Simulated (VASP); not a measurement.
# CdTeH2 in VASP: single point with PBE

Aim: the single point of CdTeH2 with PBE.

Program: VASP 6.6.1. These are calculated values, not measurements. Logs are shortened: lines on timing, memory, paths and dates and some standing lists are left out, and cuts for length are marked.

## 1. The cell of the first run

The cell holds a wire or tube with vacuum around it, 20 atoms: a = 18.800 Å, b = 19.500 Å, c = 4.679 Å, α = 90.00°, β = 90.00°, γ = 90.00°.

## 2. Single point, PBE

INCAR reads:

```
  PREC = Accurate
  ENCUT = 520
  EDIFF = 1E-6
  ISMEAR = 0
  SIGMA = 0.05
  LREAL = Auto
  LASPH = T
  NELM = 60
  ALGO = Normal
  ISIF = 2
  LWAVE = F
  LCHARG = T
  GGA = PE
  LELF = T
  LVHAR = T
  NBANDS = 66
```

KPOINTS reads:

```
Automatic mesh
0
Gamma
  1 1 7
```

POSCAR reads:

```
CdTeH2
1.0
   18.8000000000      0.0000000000      0.0000000000
    0.0000000000     19.5000000000      0.0000000000
    0.0000000000      0.0000000000      4.6791895172
Cd Te H
5 5 10
Direct
    0.5622232649      0.5418269053      0.0000000000
    0.4377767351      0.7115031432      0.5000000000
    0.4377767351      0.3721506675      0.5000000000
    0.6866697946      0.3721506675      0.5000000000
    0.3133302054      0.5418269053      0.0000000000
    0.5622232649      0.6266650243      0.5000000000
    0.5622232649      0.2873125486      0.5000000000
    0.6866697946      0.4569887864      0.0000000000
    0.4377767351      0.4569887864      0.0000000000
    0.3133302054      0.6266650243      0.5000000000
    0.6343181757      0.6758138164      0.5000000000
    0.5622232649      0.2381637564      0.2103378012
    0.5622232649      0.2381637564      0.7896621988
    0.4377767351      0.7618362436      0.7966420109
    0.4377767351      0.7618362436      0.2033579891
    0.3639445975      0.3218175671      0.5000000000
    0.7587647054      0.5061375786      0.0000000000
    0.7605019322      0.3218175671      0.5000000000
    0.2394980678      0.4914938049      0.0000000000
    0.2412352946      0.6758138164      0.5000000000
```

Potentials or basis: VASP PAW PBE potentials, release 64 (Cd, Te, H).

The run is started by

```console
> cat potpaw_PBE.64/Cd/POTCAR potpaw_PBE.64/Te/POTCAR potpaw_PBE.64/H/POTCAR > POTCAR
> mpirun -np 1 vasp_std > vasp.out
```

OUTCAR:

```text
PREC = Accurate
   ENCUT = 520
   EDIFF = 1E-6
   ISMEAR = 0
   LREAL = Auto
   LASPH = T
   NELM = 60
   ISIF = 2
   GGA = PE

 ion  position               nearest neighbor table
   1  0.562  0.542  0.000-   8 2.87   6 2.87   6 2.87   9 2.87
   2  0.438  0.712  0.500-  14 1.70  15 1.70  10 2.87   6 2.87
   3  0.438  0.372  0.500-  16 1.70   9 2.87   9 2.87   7 2.87
   4  0.687  0.372  0.500-  18 1.70   7 2.87   8 2.87   8 2.87
   5  0.313  0.542  0.000-  19 1.70   9 2.87  10 2.87  10 2.87
   6  0.562  0.627  0.500-  11 1.66   1 2.87   1 2.87   2 2.87
   7  0.562  0.287  0.500-  12 1.66  13 1.66   4 2.87   3 2.87
   8  0.687  0.457  0.000-  17 1.66   1 2.87   4 2.87   4 2.87
   9  0.438  0.457  0.000-   5 2.87   3 2.87   3 2.87   1 2.87
  10  0.313  0.627  0.500-  20 1.66   2 2.87   5 2.87   5 2.87
  11  0.634  0.676  0.500-   6 1.66
  12  0.562  0.238  0.210-   7 1.66
  13  0.562  0.238  0.790-   7 1.66
  14  0.438  0.762  0.797-   2 1.70
  15  0.438  0.762  0.203-   2 1.70
  16  0.364  0.322  0.500-   3 1.70
  17  0.759  0.506  0.000-   8 1.66
  18  0.761  0.322  0.500-   4 1.70
  19  0.239  0.491  0.000-   5 1.70
  20  0.241  0.676  0.500-  10 1.66

  LATTYP: Found a simple orthorhombic cell.
 ALAT       =     4.6791895172
 B/A-ratio  =     4.0177898183
 C/A-ratio  =     4.1673883753

  Lattice vectors:

 A1 = (   0.0000000000,   0.0000000000,   4.6791895172)
 A2 = (  18.8000000000,   0.0000000000,   0.0000000000)
 A3 = (   0.0000000000,  19.5000000000,   0.0000000000)

Analysis of symmetry for initial positions (statically):
=====================================================================
 Subroutine PRICEL returns:
 Original cell was already a primitive cell.

 Routine SETGRP: Setting up the symmetry group for a
 simple orthorhombic supercell.

 Subroutine GETGRP returns: Found  2 space group operations
 (whereof  2 operations were pure point group operations)
 out of a pool of  8 trial point group operations.

The static configuration has the point symmetry C_1h.

Analysis of symmetry for dynamics (positions and initial velocities):
=====================================================================
 Subroutine PRICEL returns:
 Original cell was already a primitive cell.

 Routine SETGRP: Setting up the symmetry group for a
 simple orthorhombic supercell.

 Subroutine GETGRP returns: Found  2 space group operations
 (whereof  2 operations were pure point group operations)
 out of a pool of  8 trial point group operations.

The dynamic configuration has the point symmetry C_1h.

 Subroutine INISYM returns: Found  2 space group operations
 (whereof  2 operations are pure point group operations),
 and found     1 'primitive' translations

----------------------------------------------------------------------------------------

                                     Primitive cell

  volume of cell :    1715.3909

  direct lattice vectors                    reciprocal lattice vectors
    18.800000000  0.000000000  0.000000000     0.053191489  0.000000000  0.000000000
     0.000000000 19.500000000  0.000000000     0.000000000  0.051282051  0.000000000
     0.000000000  0.000000000  4.679189517     0.000000000  0.000000000  0.213712224

  length of vectors
    18.800000000 19.500000000  4.679189517     0.053191489  0.051282051  0.213712224

  position of ions in fractional coordinates (direct lattice)
     0.562223265  0.541826905  0.000000000
     0.437776735  0.711503143  0.500000000
     0.437776735  0.372150668  0.500000000
     0.686669795  0.372150668  0.500000000
     0.313330205  0.541826905  0.000000000
     0.562223265  0.626665024  0.500000000
[... 12 lines left out ...]
     0.239498068  0.491493805  0.000000000
     0.241235295  0.675813816  0.500000000

  ion indices of the primitive-cell ions
   primitive index   ion index
                 1           1
                 2           2
                 3           3
                 4           4
                 5           5
                 6           6
[... 12 lines left out ...]
                19          19
                20          20

----------------------------------------------------------------------------------------

 KPOINTS: Automatic mesh

Automatic generation of k-mesh.
 Grid dimensions read from file:
 generate k-points for:    1    1    7

 Generating k-lattice:

  Cartesian coordinates                     Fractional coordinates (reciprocal lattice)
     0.053191489  0.000000000  0.000000000     1.000000000  0.000000000  0.000000000
     0.000000000  0.051282051  0.000000000     0.000000000  1.000000000  0.000000000
     0.000000000  0.000000000  0.030530318     0.000000000  0.000000000  0.142857143

  Length of vectors
     0.053191489  0.051282051  0.030530318

  Shift w.r.t. Gamma in fractional coordinates (k-lattice)
     0.000000000  0.000000000  0.000000000

 Subroutine IBZKPT returns following result:
 ===========================================

 Found      4 irreducible k-points:

 Following reciprocal coordinates:
            Coordinates               Weight
  0.000000  0.000000  0.000000      1.000000
  0.000000  0.000000  0.142857      2.000000
  0.000000  0.000000  0.285714      2.000000
  0.000000  0.000000  0.428571      2.000000
   k-points           NKPTS =      4   k-points in BZ     NKDIM =      4   number of bands    NBANDS=     66
   number of dos      NEDOS =    301   number of ions     NIONS =     20
   total plane-waves  NPLWV = 756000
   dimension x,y,z NGX =   140 NGY =  150 NGZ =   36
   dimension x,y,z NGXF=   280 NGYF=  300 NGZF=   72
   ions per type =               5   5  10
   NGX,Y,Z   is equivalent  to a cutoff of  12.38, 12.79, 12.79 a.u.
   NGXF,Y,Z  is equivalent  to a cutoff of  24.76, 25.58, 25.58 a.u.
 SYSTEM =  unknown system
   PREC   = accura    normal or accurate (medium, high low for compatibility)
   ISTART =      0    job   : 0-new  1-cont  2-samecut
   ICHARG =      2    charge: 1-file 2-atom 10-const
   ISPIN  =      1    spin polarized calculation?
   LNONCOLLINEAR =      F non collinear calculations
   LSORBIT =      F    spin-orbit coupling
   LASPH  =      T    aspherical Exc in radial PAW
   ENCUT  =  520.0 eV  38.22 Ry    6.18 a.u.  34.96 36.26  8.70*2*pi/ulx,y,z
   NELM   =     60;   NELMIN=  2; NELMDL= -5     # of ELM steps
   EDIFF  = 0.1E-05   stopping-criterion for ELM
   LREAL  =      T    real-space projection
   EDIFFG = 0.1E-04   stopping-criterion for IOM
   NSW    =      0    number of steps for IOM
   IBRION =     -1    ionic relax: 0-MD 1-quasi-New 2-CG
   NFREE  =      0    steps in history (QN), initial steepest desc. (CG)
   ISIF   =      2    stress and relaxation
   ISYM   =      2    0-nonsym 1-usesym 2-fastsym
   POTIM  = 0.5000    time-step for ionic-motion
   TEBEG  =    0.0;   TEEND  =   0.0 temperature during run
   PSTRESS=    0.0 pullay stress
   NELECT =     100.0000    total number of electrons
   NUPDOWN=      -1.0000    fix difference up-down
   EMIN   =  10.00;   EMAX   =-10.00  energy-range for DOS
   EFERMI =   0.00;   METHOD = LEGACY
   ISMEAR =     0;   SIGMA  =   0.05  broadening in eV -4-tet -1-fermi 0-gaus
   EFERMI_NEDOS =   21; number of points for ismear=-14 and -15
   IALGO  =     38    algorithm
   IMIX   =      4    mixing-type and parameters
     AMIX     =   0.40;   BMIX     =  1.00
     AMIX_MAG =   1.60;   BMIX_MAG =  1.00
  volume/ion in A,a.u.               =      85.77       578.80
  Fermi-wavevector in a.u.,A,eV,Ry     =   0.634776  1.199553  5.482338  0.402941
  Thomas-Fermi vector in A             =   1.698886
   LORBIT       =      0    0 simple, 1 ext, 2 COOP (PROOUT), +10 PAW based schemes
   GGA     = PE    functional components
   LHFCALC =     F    Hartree Fock is set to
   AEXX    =    0.0000 exact exchange contribution
   IVDW    =     0    specifies the selected vdW correction
   LEPSILON=     F    determine dielectric tensor
   LRPA    =     F    only Hartree local field effects (RPA)
 non-spin polarized calculation
 Gauss-broadening in eV      SIGMA  =   0.05
  energy-cutoff  :      520.00
  volume of cell :     1715.39
 maximum number of plane-waves:     46209
 NGX is ok and might be reduce to   140

 number of electron     100.0000002 magnetization

 Free energy of the ion-electron system (eV)
  ---------------------------------------------------
  ext. energy  EPLUGINS =         0.00000000
  ---------------------------------------------------
  free energy    TOTEN  =       -47.61593314 eV

  energy without entropy =      -47.60260054  energy(sigma->0) =      -47.60926684

 E-fermi :  -2.5354     XC(G=0):  -2.6316

 val. band max:       -2.5571772818   @ k =   0.0000   0.0000   0.1429
 cond. band min:      -2.5136077266   @ k =   0.0000   0.0000   0.1429
 fundamental gap:      0.0435695553
 Fermi energy:        -2.5353925042

 k-point     1 :       0.0000    0.0000    0.0000
  band No.  band energies     occupation
      1     -16.5716      2.00000
      2     -15.5943      2.00000
      3     -15.3855      2.00000
      4     -14.6470      2.00000
      5     -14.2483      2.00000
      6     -12.2004      2.00000
[... 54 lines left out ...]
     61       0.3022      0.00000
     62       0.5807      0.00000

 k-point     2 :       0.0000    0.0000    0.1429
  band No.  band energies     occupation
      1     -16.5322      2.00000
      2     -15.5728      2.00000
      3     -15.3687      2.00000
      4     -14.6267      2.00000
      5     -14.2287      2.00000
      6     -12.1956      2.00000
[... 54 lines left out ...]
     61       0.3744      0.00000
     62       0.5958      0.00000

 k-point     3 :       0.0000    0.0000    0.2857
  band No.  band energies     occupation
      1     -16.4392      2.00000
      2     -15.5240      2.00000
      3     -15.3310      2.00000
      4     -14.5806      2.00000
      5     -14.1845      2.00000
      6     -12.1783      2.00000
[... 54 lines left out ...]
     61       0.6884      0.00000
     62       0.8306      0.00000

 k-point     4 :       0.0000    0.0000    0.4286
  band No.  band energies     occupation
      1     -16.3591      2.00000
      2     -15.4844      2.00000
      3     -15.3008      2.00000
      4     -14.5432      2.00000
      5     -14.1487      2.00000
      6     -12.1632      2.00000
[... 54 lines left out ...]
     61       0.7041      0.00000
     62       0.8027      0.00000
 [bands above 62 left out]

------------------------ aborting loop because EDIFF is reached ----------------------------------------

  FORCE on cell =-STRESS in cart. coord.  units (eV):
  Direction    XX          YY          ZZ          XY          YZ          ZX
  --------------------------------------------------------------------------------------
  -------------------------------------------------------------------------------------
  Total        5.4372534      6.8239175      8.2793628     -0.3806751      0.0000000      0.0000000
  in kB        5.0784018      6.3735479      7.7329357     -0.3555511      0.0000000      0.0000000
  external PRESSURE =       6.3949618 kB  Pullay stress =       0.0000000 kB

 VOLUME and BASIS-vectors are now :
 -----------------------------------------------------------------------------
  energy-cutoff  :      520.00
  volume of cell :     1715.39
      direct lattice vectors                 reciprocal lattice vectors
    18.800000000  0.000000000  0.000000000     0.053191489  0.000000000  0.000000000
     0.000000000 19.500000000  0.000000000     0.000000000  0.051282051  0.000000000
     0.000000000  0.000000000  4.679189517     0.000000000  0.000000000  0.213712224

 POSITION                                       TOTAL-FORCE (eV/Angst)
 -----------------------------------------------------------------------------------
     10.56980     10.56562      0.00000        -0.206986     -0.165641      0.000000
      8.23020     13.87431      2.33959        -0.330967      0.438461      0.000000
      8.23020      7.25694      2.33959        -0.774437      0.216662      0.000000
     12.90939      7.25694      2.33959         0.746004     -0.135641      0.000000
      5.89061     10.56562      0.00000        -0.568101     -0.201028      0.000000
     10.56980     12.21997      2.33959        -0.227274     -0.461450      0.000000
[... 12 lines left out ...]
      4.50256      9.58413      0.00000        -0.304208     -0.293922      0.000000
      4.53522     13.17837      2.33959        -0.109509      0.161087      0.000000
 -----------------------------------------------------------------------------------
    total drift:                                0.008421      0.006307     -0.000001

  FREE ENERGIE OF THE ION-ELECTRON SYSTEM (eV)
  ---------------------------------------------------
  free  energy   TOTEN  =       -47.6159331369 eV

  energy  without entropy=      -47.6026005436  energy(sigma->0) =      -47.60926684
```

It took 17 min on 1 thread of AMD EPYC 9R45 (Zen 5), shared host; peak memory 1.5 GiB.

What came out:

```
Free energy            : -47.6159 eV
Largest force          : 1.328 eV/Å
Band gap on the k mesh : 0.04 eV
```

Forces in eV/Å, atoms in the order of the input:
```
Cd  -0.207 -0.166  0.000
Cd  -0.331  0.438  0.000
Cd  -0.774  0.217  0.000
Cd   0.746 -0.136  0.000
Cd  -0.568 -0.201  0.000
Te  -0.227 -0.461  0.000
Te   0.051  1.201  0.000
Te  -0.736  0.020  0.000
Te   0.952  0.484  0.000
Te   0.656 -0.224  0.000
H    0.211  0.182  0.000
H    0.012 -0.687 -1.137
H    0.012 -0.687  1.137
H    0.095  0.263  0.926
H    0.095  0.263 -0.926
H   -0.222 -0.283  0.000
H    0.340  0.146  0.000
H    0.311 -0.236  0.000
H   -0.304 -0.294  0.000
H   -0.110  0.161  0.000
```

Levels at points of the mesh, in eV from the valence-band top:
| k point | band 48 | band 49 | band 50 | band 51 | band 52 | band 53 |
| --- | --- | --- | --- | --- | --- | --- |
| (0.00, 0.00, 0.00) | -1.64 | -1.13 | -0.40 | 0.44 | 0.79 | 0.86 |

Caveat: spin-orbit coupling is left out, which moves the levels of the heavy elements.
